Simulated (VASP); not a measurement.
# Te (Fd-3m) in VASP: further runs

Te is run at these levels: PBEsol; tasks: single point.

Everything below comes from runs of VASP 6.6.1. Logs are shortened: lines on timing, memory, paths and dates and some standing lists are left out, and cuts for length are marked.

## Step 1: The cell of the first run

The structure is cubic, space group Fd-3m (No. 227). Conventional cell: a = 5.819 Å, b = 5.819 Å, c = 5.819 Å, α = 90.00°, β = 90.00°, γ = 90.00°. Within 3.3 Å of Te (site symmetry -43m) lie 4 Te at 2.52 Å.

This isn't the form of Te at room conditions, which is trigonal, of chains.

## Step 2: Single point, PBEsol

Input file INCAR:

```
SYSTEM = Te
ALGO     = Normal         ! electronic algorithm
EDIFF    = 1E-7           ! SCF threshold, eV
ENCUT    = 520            ! plane-wave cutoff, eV
GGA      = PS             ! functional
ISIF     = 2              ! what is computed and relaxed
ISMEAR   = -1             ! smearing method
LASPH    = .True.         ! aspherical terms in the spheres
LCHARG   = .False.        ! write CHGCAR
LREAL    = .False.        ! projectors in reciprocal space
LWAVE    = .False.        ! write WAVECAR
NBANDS   = 13             ! bands
NELM     = 80             ! most SCF steps
PREC     = Accurate       ! precision mode
SIGMA    = 0.05           ! smearing width, eV
```

Input file KPOINTS:

```
k-points
0
Gamma
  13 13 13
  0 0 0
```

Input file POSCAR:

```
Te
1.0
    0.0000000000      2.9095776033      2.9095776033
    2.9095776033      0.0000000000      2.9095776033
    2.9095776033      2.9095776033      0.0000000000
Te
2
Direct
    0.0000000000      0.0000000000      0.0000000000
    0.2500000000      0.2500000000      0.2500000000
```

Potentials or basis: VASP PAW PBE potentials, release 64 (Te).

Run with:

```sh
> cat potpaw_PBE.64/Te/POTCAR > POTCAR
> mpirun -np 1 vasp_std > vasp.out
```

OUTCAR:

```text
SYSTEM = Te
   EDIFF = 1E-7
   ENCUT = 520
   GGA = PS
   ISIF = 2
   ISMEAR = -1
   LASPH = .True.
   LREAL = .False.
   NELM = 80
   PREC = Accurate

 ion  position               nearest neighbor table
   1  0.000  0.000  0.000-   2 2.52   2 2.52   2 2.52   2 2.52
   2  0.250  0.250  0.250-   1 2.52   1 2.52   1 2.52   1 2.52

  LATTYP: Found a face centered cubic cell.
 ALAT       =     5.8191552066

  Lattice vectors:

 A1 = (   0.0000000000,   2.9095776033,   2.9095776033)
 A2 = (   2.9095776033,   0.0000000000,   2.9095776033)
 A3 = (   2.9095776033,   2.9095776033,   0.0000000000)

Analysis of symmetry for initial positions (statically):
=====================================================================
 Subroutine PRICEL returns:
 Original cell was already a primitive cell.

 Routine SETGRP: Setting up the symmetry group for a
 face centered cubic supercell.

 Subroutine GETGRP returns: Found 48 space group operations
 (whereof 24 operations were pure point group operations)
 out of a pool of 48 trial point group operations.

The static configuration has the point symmetry T_d .
 The point group associated with its full space group is O_h .

Analysis of symmetry for dynamics (positions and initial velocities):
=====================================================================
 Subroutine PRICEL returns:
 Original cell was already a primitive cell.

 Routine SETGRP: Setting up the symmetry group for a
 face centered cubic supercell.

 Subroutine GETGRP returns: Found 48 space group operations
 (whereof 24 operations were pure point group operations)
 out of a pool of 48 trial point group operations.

The dynamic configuration has the point symmetry T_d .
 The point group associated with its full space group is O_h .

 Subroutine INISYM returns: Found 48 space group operations
 (whereof 24 operations are pure point group operations),
 and found     1 'primitive' translations

----------------------------------------------------------------------------------------

                                     Primitive cell

  volume of cell :      49.2629

  direct lattice vectors                    reciprocal lattice vectors
     0.000000000  2.909577603  2.909577603    -0.171846250  0.171846250  0.171846250
     2.909577603  0.000000000  2.909577603     0.171846250 -0.171846250  0.171846250
     2.909577603  2.909577603  0.000000000     0.171846250  0.171846250 -0.171846250

  length of vectors
     4.114764107  4.114764107  4.114764107     0.297646436  0.297646436  0.297646436

  position of ions in fractional coordinates (direct lattice)
     0.000000000  0.000000000  0.000000000
     0.250000000  0.250000000  0.250000000

  ion indices of the primitive-cell ions
   primitive index   ion index
                 1           1
                 2           2

----------------------------------------------------------------------------------------

 KPOINTS: k-points

Automatic generation of k-mesh.
 Grid dimensions read from file:
 generate k-points for:   13   13   13

 Generating k-lattice:

  Cartesian coordinates                     Fractional coordinates (reciprocal lattice)
    -0.013218942  0.013218942  0.013218942     0.076923077  0.000000000  0.000000000
     0.013218942 -0.013218942  0.013218942     0.000000000  0.076923077  0.000000000
     0.013218942  0.013218942 -0.013218942     0.000000000  0.000000000  0.076923077

  Length of vectors
     0.022895880  0.022895880  0.022895880

  Shift w.r.t. Gamma in fractional coordinates (k-lattice)
     0.000000000  0.000000000  0.000000000

 Subroutine IBZKPT returns following result:
 ===========================================

 Found     84 irreducible k-points:

 Following reciprocal coordinates:
            Coordinates               Weight
  0.000000  0.000000  0.000000      1.000000
  0.076923  0.000000  0.000000      8.000000
  0.153846  0.000000  0.000000      8.000000
  0.230769  0.000000  0.000000      8.000000
  0.307692  0.000000  0.000000      8.000000
  0.384615  0.000000  0.000000      8.000000
[... 16 lines left out ...]
  0.384615  0.153846  0.000000     24.000000
  0.461538  0.153846  0.000000     24.000000
 [... further k-points ...]
   k-points           NKPTS =     84   k-points in BZ     NKDIM =     84   number of bands    NBANDS=     13
   number of dos      NEDOS =    301   number of ions     NIONS =      2
   total plane-waves  NPLWV =  32768
   dimension x,y,z NGX =    32 NGY =   32 NGZ =   32
   dimension x,y,z NGXF=    64 NGYF=   64 NGZF=   64
   ions per type =               2
   NGX,Y,Z   is equivalent  to a cutoff of  12.93, 12.93, 12.93 a.u.
   NGXF,Y,Z  is equivalent  to a cutoff of  25.86, 25.86, 25.86 a.u.
 SYSTEM =  Te
   PREC   = accura    normal or accurate (medium, high low for compatibility)
   ISTART =      0    job   : 0-new  1-cont  2-samecut
   ICHARG =      2    charge: 1-file 2-atom 10-const
   ISPIN  =      1    spin polarized calculation?
   LNONCOLLINEAR =      F non collinear calculations
   LSORBIT =      F    spin-orbit coupling
   LASPH  =      T    aspherical Exc in radial PAW
   ENCUT  =  520.0 eV  38.22 Ry    6.18 a.u.   7.65  7.65  7.65*2*pi/ulx,y,z
   NELM   =     80;   NELMIN=  2; NELMDL= -5     # of ELM steps
   EDIFF  = 0.1E-06   stopping-criterion for ELM
   LREAL  =      F    real-space projection
   EDIFFG = 0.1E-05   stopping-criterion for IOM
   NSW    =      0    number of steps for IOM
   IBRION =     -1    ionic relax: 0-MD 1-quasi-New 2-CG
   NFREE  =      0    steps in history (QN), initial steepest desc. (CG)
   ISIF   =      2    stress and relaxation
   ISYM   =      2    0-nonsym 1-usesym 2-fastsym
   POTIM  = 0.5000    time-step for ionic-motion
   TEBEG  =    0.0;   TEEND  =   0.0 temperature during run
   PSTRESS=    0.0 pullay stress
   NELECT =      12.0000    total number of electrons
   NUPDOWN=      -1.0000    fix difference up-down
   EMIN   =  10.00;   EMAX   =-10.00  energy-range for DOS
   EFERMI =   0.00;   METHOD = LEGACY
   ISMEAR =    -1;   SIGMA  =   0.05  broadening in eV -4-tet -1-fermi 0-gaus
   EFERMI_NEDOS =   21; number of points for ismear=-14 and -15
   IALGO  =     38    algorithm
   IMIX   =      4    mixing-type and parameters
     AMIX     =   0.40;   BMIX     =  1.00
     AMIX_MAG =   1.60;   BMIX_MAG =  1.00
  volume/ion in A,a.u.               =      24.63       166.22
  Fermi-wavevector in a.u.,A,eV,Ry     =   1.022418  1.932091 14.222704  1.045339
  Thomas-Fermi vector in A             =   2.156097
   LORBIT       =      0    0 simple, 1 ext, 2 COOP (PROOUT), +10 PAW based schemes
   GGA     = PS    functional components
   LHFCALC =     F    Hartree Fock is set to
   AEXX    =    0.0000 exact exchange contribution
   IVDW    =     0    specifies the selected vdW correction
   LEPSILON=     F    determine dielectric tensor
   LRPA    =     F    only Hartree local field effects (RPA)
 non-spin polarized calculation
  energy-cutoff  :      520.00
  volume of cell :       49.26
 maximum number of plane-waves:      1363
   NGX = 15   NGY = 15   NGZ = 15

 number of electron      12.0000000 magnetization

 Free energy of the ion-electron system (eV)
  ---------------------------------------------------
  ext. energy  EPLUGINS =         0.00000000
  ---------------------------------------------------
  free energy    TOTEN  =        -1.63768278 eV

  energy without entropy =       -1.62968561  energy(sigma->0) =       -1.63368419

 E-fermi :  10.6241     XC(G=0): -10.4824

 val. band max:       10.5925683399   @ k =  -0.3846   0.1538   0.0000
 cond. band min:      10.6719668209   @ k =  -0.4615   0.0769   0.0000
 fundamental gap:      0.0793984811
 Fermi energy:        10.6241373056

 k-point     1 :       0.0000    0.0000    0.0000
  band No.  band energies     occupation
      1      -7.1902      2.00000
      2       4.9985      2.00000
      3       5.8045      2.00000
      4       5.8045      2.00000
      5       5.8045      2.00000
      6       9.0154      2.00000
      7       9.0154      2.00000
      8       9.0154      2.00000
      9      13.6245      0.00000
     10      16.2536      0.00000
     11      16.2536      0.00000
     12      17.5861      0.00000
     13      17.5861      0.00000

 k-point     2 :       0.0769    0.0000    0.0000
  band No.  band energies     occupation
      1      -7.1219      2.00000
      2       3.9746      2.00000
      3       5.6878      2.00000
      4       5.6878      2.00000
      5       6.4901      2.00000
      6       9.1776      2.00000
      7       9.1776      2.00000
      8       9.2565      2.00000
      9      13.9330      0.00000
     10      15.8702      0.00000
     11      15.8702      0.00000
     12      17.3510      0.00000
     13      18.1939      0.00000

 k-point     3 :       0.1538    0.0000    0.0000
  band No.  band energies     occupation
      1      -6.9198      2.00000
      2       2.5726      2.00000
      3       5.4119      2.00000
      4       5.4119      2.00000
      5       6.8366      2.00000
      6       9.5646      2.00000
      7       9.5646      2.00000
      8      10.1035      1.99994
      9      14.6628      0.00000
     10      15.4103      0.00000
     11      15.4103      0.00000
     12      17.0158      0.00000
     13      19.3490      0.00000
[... 305 lines left out ...]
 k-point    23 :       0.3846    0.1538    0.0000
  band No.  band energies     occupation
      1      -5.7703      2.00000
      2      -0.6440      2.00000
      3       3.6756      2.00000
      4       4.1266      2.00000
      5       8.0183      2.00000
      6       9.7467      2.00000
      7      11.5256      0.00000
      8      12.1032      0.00000
      9      15.7708      0.00000
     10      16.3535      0.00000
     11      17.1151      0.00000
     12      18.8355      0.00000
     13      20.2122      0.00000

 k-point    24 :       0.4615    0.1538    0.0000
  band No.  band energies     occupation
      1      -5.3214      2.00000
      2      -1.4797      2.00000
      3       3.3548      2.00000
      4       4.0881      2.00000
      5       7.8764      2.00000
      6      10.1810      1.99972
      7      11.4665      0.00000
      8      12.8329      0.00000
      9      16.1013      0.00000
     10      17.2719      0.00000
     11      17.7212      0.00000
     12      18.0195      0.00000
     13      18.9538      0.00000

 [... further k-points ...]

------------------------ aborting loop because EDIFF is reached ----------------------------------------

  FORCE on cell =-STRESS in cart. coord.  units (eV):
  Direction    XX          YY          ZZ          XY          YZ          ZX
  --------------------------------------------------------------------------------------
  -------------------------------------------------------------------------------------
  Total       18.7728636     18.7728636     18.7728636      0.0000000      0.0000000     -0.0000000
  in kB      610.5500562    610.5500562    610.5500562      0.0000000      0.0000000     -0.0000000
  external PRESSURE =     610.5500562 kB  Pullay stress =       0.0000000 kB

 VOLUME and BASIS-vectors are now :
 -----------------------------------------------------------------------------
  energy-cutoff  :      520.00
  volume of cell :       49.26
      direct lattice vectors                 reciprocal lattice vectors
     0.000000000  2.909577603  2.909577603    -0.171846250  0.171846250  0.171846250
     2.909577603  0.000000000  2.909577603     0.171846250 -0.171846250  0.171846250
     2.909577603  2.909577603  0.000000000     0.171846250  0.171846250 -0.171846250

 POSITION                                       TOTAL-FORCE (eV/Angst)
 -----------------------------------------------------------------------------------
      0.00000      0.00000      0.00000         0.000000      0.000000      0.000000
      1.45479      1.45479      1.45479        -0.000000     -0.000000     -0.000000
 -----------------------------------------------------------------------------------
    total drift:                               -0.000000     -0.000000      0.000000

  FREE ENERGIE OF THE ION-ELECTRON SYSTEM (eV)
  ---------------------------------------------------
  free  energy   TOTEN  =        -1.6376827801 eV

  energy  without entropy=       -1.6296856052  energy(sigma->0) =       -1.63368419
```

Run time: 24 s. Hardware: 1 thread of AMD EPYC 9R45 (Zen 5), shared host; peak memory 0.17 GiB.

What came out:

```
Free energy            : -1.6377 eV
Pressure               : 61.1 GPa
Band gap on the k mesh : zero (bands 6 and 7 overlap by 3.19 eV)
```

Levels at points of the mesh, in eV from the Fermi level:
```tsv
k point	band 4	band 5	band 6	band 7	band 8	band 9
(0.00, 0.00, 0.00)	-4.82	-4.82	-1.61	-1.61	-1.61	3.00
```

Caveat: the cell stands under pressure; the PAW data sets were made with another functional, which shifts forces and pressure a little; spin-orbit coupling is left out, which moves the levels of the heavy elements.

## Step 3: Single point, PBEsol

This run uses another cell than the first one, of 27.23 Å³/atom.

Input file INCAR:

```
SYSTEM = Te
PREC = Accurate ; ENCUT = 520
EDIFF = 1E-7 ; ISMEAR = -1
SIGMA = 0.05 ; LREAL = .False.
LASPH = .True. ; NELM = 80
ALGO = Normal ; ISIF = 2
LWAVE = .False. ; LCHARG = .False.
GGA = PS ; NBANDS = 13
```

Input file KPOINTS:

```
Automatic mesh
0
Gamma
  13 13 13
  0 0 0
```

Input file POSCAR:

```
Te
1.0
    0.0000000000      3.0083620467      3.0083620467
    3.0083620467      0.0000000000      3.0083620467
    3.0083620467      3.0083620467      0.0000000000
Te
2
Direct
    0.0000000000      0.0000000000      0.0000000000
    0.2500000000      0.2500000000      0.2500000000
```

Potentials or basis: VASP PAW PBE potentials, release 64 (Te).

Run with:

```sh
> cat potpaw_PBE.64/Te/POTCAR > POTCAR
> mpirun -np 1 vasp_std > vasp.out
```

Wall time 24 s (1 thread of AMD EPYC 9R45 (Zen 5), shared host); peak memory 0.17 GiB.

It converged, with:

```yaml
Free_energy: -3.2616 eV
Pressure: 40.6 GPa
Band_gap_on_the_k_mesh: zero (bands 6 and 7 overlap by 2.71 eV)
```

Levels at points of the mesh, in eV from the Fermi level:
| k point | band 2 | band 3 | band 4 | band 5 | band 6 | band 7 | band 8 | band 9 | band 10 | band 11 |
| --- | --- | --- | --- | --- | --- | --- | --- | --- | --- | --- |
| (0.00, 0.00, 0.00) | -6.38 | -4.58 | -4.58 | -4.58 | -1.47 | -1.47 | -1.47 | 3.07 | 5.60 | 5.60 |

Caveat: the cell stands under pressure; the PAW data sets were made with another functional, which shifts forces and pressure a little; spin-orbit coupling is left out, which moves the levels of the heavy elements.

## Step 4: Single point, PBEsol

This run uses another cell than the first one, of 31.65 Å³/atom.

Input file INCAR:

```
ALGO     = Normal         # electronic algorithm
EDIFF    = 1E-7           # SCF threshold, eV
ENCUT    = 520            # plane-wave cutoff, eV
GGA      = PS             # functional
ISIF     = 2              # what is computed and relaxed
ISMEAR   = -1             # smearing method
LASPH    = True           # aspherical terms in the spheres
LCHARG   = False          # write CHGCAR
LREAL    = False          # projectors in reciprocal space
LWAVE    = False          # write WAVECAR
NBANDS   = 13             # bands
NELM     = 100            # most SCF steps
PREC     = Accurate       # precision mode
SIGMA    = 0.05           # smearing width, eV
```

Input file KPOINTS:

```
k-points
0
Gamma
  13 13 13
```

Input file POSCAR:

```
Te
1.0
    0.0000000000      3.1631910576      3.1631910576
    3.1631910576      0.0000000000      3.1631910576
    3.1631910576      3.1631910576      0.0000000000
Te
2
Direct
    0.0000000000      0.0000000000      0.0000000000
    0.2500000000      0.2500000000      0.2500000000
```

Run with:

```sh
> cat potpaw_PBE.64/Te/POTCAR > POTCAR
> mpirun -np 1 vasp_std > vasp.out
```

It took 37 s on 1 thread of AMD EPYC 9R45 (Zen 5), shared host; peak memory 0.2 GiB.

Results (log left out):

- Free energy: -4.8821 eV
- Pressure: 20.3 GPa
- Band gap on the k mesh: zero (bands 6 and 7 overlap by 1.99 eV)

Levels at points of the mesh, in eV from the Fermi level:
```
           k point  band 4  band 5  band 6  band 7  band 8  band 9
(0.00, 0.00, 0.00)   -4.14   -4.14   -1.23   -1.23   -1.23    3.18
```

Caveat: the cell stands under pressure; the PAW data sets were made with another functional, which shifts forces and pressure a little; spin-orbit coupling is left out, which moves the levels of the heavy elements.

## Step 5: Single point, PBEsol

This run uses another cell than the first one, of 43.95 Å³/atom.

Input file INCAR:

```
SYSTEM = Te
ALGO = Normal
EDIFF = 1E-6
ENCUT = 520
GGA = PS
ISIF = 2
ISMEAR = -1
LASPH = .True.
LCHARG = .True.
LELF = .True.
LREAL = .False.
LVHAR = .True.
LWAVE = .False.
NBANDS = 13
NELM = 80
PREC = Accurate
SIGMA = 0.05
```

Input file KPOINTS:

```
k-points
0
Gamma
  13 13 13
  0 0 0
```

Input file POSCAR:

```
Te
1.0
    0.0000000000      3.5290117892      3.5290117892
    3.5290117892      0.0000000000      3.5290117892
    3.5290117892      3.5290117892      0.0000000000
Te
2
Direct
    0.0000000000      0.0000000000      0.0000000000
    0.2500000000      0.2500000000      0.2500000000
```

Run with:

```sh
> cat potpaw_PBE.64/Te/POTCAR > POTCAR
> mpirun -np 1 vasp_std > vasp.out
```

It took 46 s on 1 thread of AMD EPYC 9R45 (Zen 5), shared host; peak memory 0.24 GiB.

The run converged. Its results:

```yaml
Free_energy: -6.0538 eV
Pressure: 0.1 GPa
Band_gap_on_the_k_mesh: zero (bands 6 and 7 overlap by 0.96 eV)
```

Levels at points of the mesh, in eV from the Fermi level:
```tsv
k point	band 4	band 5	band 6	band 7	band 8	band 9
(0.00, 0.00, 0.00)	-3.11	-3.11	-0.73	-0.73	-0.73	3.49
```

Caveat: the PAW data sets were made with another functional, which shifts forces and pressure a little; spin-orbit coupling is left out, which moves the levels of the heavy elements.

## Step 6: Overview

```tsv
cell	gap on the mesh (eV)	pressure (GPa)
a = 4.115 Å, angles 60.0°, 2 atoms	none	61.1
a = 4.254 Å, angles 60.0°, 2 atoms	none	40.6
a = 4.473 Å, angles 60.0°, 2 atoms	none	20.3
a = 4.991 Å, angles 60.0°, 2 atoms	none	0.1
```

Alike in all rows: task single point; level PBEsol; potentials or basis VASP PAW PBE potentials, release 64 (Te); no spin polarisation; k mesh 13 × 13 × 13; cutoff (eV) 520; smearing fermi-dirac 0.05 eV.

Caveats: the PAW data sets were made with another functional, which shifts forces and pressure a little; spin-orbit coupling is left out, which moves the levels of the heavy elements; the cell stands under pressure (at least some runs).

Absolute energies hang on the potentials; compare differences alone.

The gap in the log of VASP goes by the Fermi energy; the results here count the filled bands.